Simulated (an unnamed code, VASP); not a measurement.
**One calculation of MnCo, two programs**

File INCAR:

```
SYSTEM = MnCo
PREC = Accurate
ENCUT = 600
EDIFF = 1E-6
ISMEAR = -1
SIGMA = 0.05
LREAL = .FALSE.
LASPH = .TRUE.
NELM = 200
ALGO = Normal
ISIF = 2
LWAVE = .FALSE.
LCHARG = .FALSE.
ISPIN = 2
MAGMOM = 4 2.5
LORBIT = 11
LMAXMIX = 4
GGA = CA
NBANDS = 22
GGA_COMPAT = .FALSE.
```

File KPOINTS:

```
regular mesh
0
G
  12 12 12
  0 0 0
```

Contents of POSCAR:

```
MnCo
1.0
    2.8536000000     -0.0142680000     -0.0142680000
   -0.0142680000      2.8536000000     -0.0142680000
   -0.0142680000     -0.0142680000      2.8536000000
Mn Co
1 1
Direct
    0.0000000000      0.0000000000      0.0000000000
    0.5000000000      0.5000000000      0.5000000000
```

Input for the unnamed code:

```yaml
crystal:
  lattice:
    - [2.8536, -0.014267999999999998, -0.014267999999999998]
    - [-0.014267999999999998, 2.8536, -0.014267999999999998]
    - [-0.014267999999999998, -0.014267999999999998, 2.8536]
  atoms:
    - { symbol: Mn, position: [0.0, 0.0, 0.0], spin: 4.0 }
    - { symbol: Co, position: [0.5, 0.5, 0.5], spin: 2.5 }
basis:
  ecutwfc: 520.0
kpoints:
  mp_grid:
    grid: [12, 12, 12]
hamiltonian:
  xc: lda
  pseudopotentials:
    kind: paw
magnetization:
  spin_polarized: true
scf:
  convergence:
    dr2_threshold: 1.0e-09
  occupations:
    method: fermi_dirac
    width: 0.05
output:
  stress: true
```

Alike in both runs: task single point; functional LDA; k mesh 12 × 12 × 12; occupations fermi-dirac, width 0.05 eV; collinear spin.

```csv
,VASP,unnamed code
version,VASP 6.6.1,unnamed code
potentials or method,"VASP PAW LDA potentials, release 64 (Mn_pv, Co), cutoff 600 eV","plane waves, PAW"
valence electrons in the cell,22,32
```

VASP gave:

| Quantity | Value |
| --- | --- |
| pressure (GPa) | -17.5 |
| traceless stress, the component that is largest in VASP (GPa) | 1.18 |
| net moment per atom (μB) | 1.99 |
| size of the moment on the site where the two differ most (μB) | 1.23 |

Problem. Which values does the unnamed code return?

Solution. Pressure (GPa): -17.1; traceless stress, the component that is largest in VASP (GPa): 1.20; net moment per atom (μB): 2.00; size of the moment on the site where the two differ most (μB): 1.27.

LDA's correlation is that of Perdew and Zunger in VASP and of Perdew and Wang (1992) in the unnamed code. Site moments also hang on the region over which each program counts them. VASP's potentials hold 22 valence electrons a cell and the unnamed code's 32, so a difference there can come from the potentials and not from the codes. The unnamed code's warnings: stress scf threshold loose.

How long it took:

|  | unnamed code | VASP |
| --- | --- | --- |
| wall time | 28 s | not given |
| run on | 1 thread | 1 core |
| processor | Arm Neoverse V1 | virtual AMD Turin |
| launch command | not recorded | `mpirun -np 1 vasp_std > vasp.out` |

Each time is that of a single run on a shared host, so it is rough. A time includes anything else that the run computed. The unnamed code was a development build.
